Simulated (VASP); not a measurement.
Set up this calculation in VASP 6.6.1, as the native input.

* Task: single point
* Functional: PBE
* Potentials or basis: VASP PAW PBE potentials, release 64 (Be, Re, W_sv)
* Cutoff: 600 eV
* k mesh: 10 × 10 × 10
* Occupations: gaussian, width 0.1 eV
* Spin: collinear spin
* Starting moments: [0.0, 0.0, 0.0, 1.91, 0.0] μB
* Dipole correction: no
* Further INCAR settings: ALGO = Normal; EDIFF = 1e-06; NBANDS = 26

The structure of Be3ReW lies in POSCAR:

```
Be3ReW
1.0
    4.1222867147      0.0000000000      0.0000000000
    0.0000000000      4.1222867147      0.0000000000
    0.0000000000      0.0000000000      4.1222867147
Be Re W
3 1 1
Direct
    0.0000000000      0.5000000000      0.5000000000
    0.5000000000      0.0000000000      0.5000000000
    0.5000000000      0.5000000000      0.0000000000
    0.0000000000      0.0000000000      0.0000000000
    0.5000000000      0.5000000000      0.5000000000
```

These files were run (other wordings do the same):

INCAR

```
ALGO = Normal
EDIFF = 1E-6
ENCUT = 600
GGA = PE
GGA_COMPAT = False
ISIF = 2
ISMEAR = 0
ISPIN = 2
LASPH = True
LCHARG = True
LELF = True
LMAXMIX = 4
LORBIT = 11
LREAL = False
LVHAR = True
LWAVE = False
MAGMOM = 0 0 0 1.91 0
NBANDS = 26
NELM = 200
PREC = Accurate
SIGMA = 0.1
```

KPOINTS

```
k-points
0
Gamma
  10 10 10
```

Potentials or basis: VASP PAW PBE potentials, release 64 (Be, Re, W_sv).

Launch:

```bash
$ cat potpaw_PBE.64/Be/POTCAR potpaw_PBE.64/Re/POTCAR potpaw_PBE.64/W_sv/POTCAR > POTCAR
$ mpirun -np 1 vasp_std > vasp.out
```

It gave:

- Pressure: 0.1 GPa
- Net moment: 2.02 μB per cell
- Site moments: Be -0.02; Re +1.87; W +0.04 μB
- Valence electrons inside the program's atomic spheres: Be 1.21; Re 5.10; W 12.72

Wall time 6.7 min on 1 thread of Intel Xeon 8481C (shared host), peak memory 0.38 GiB.
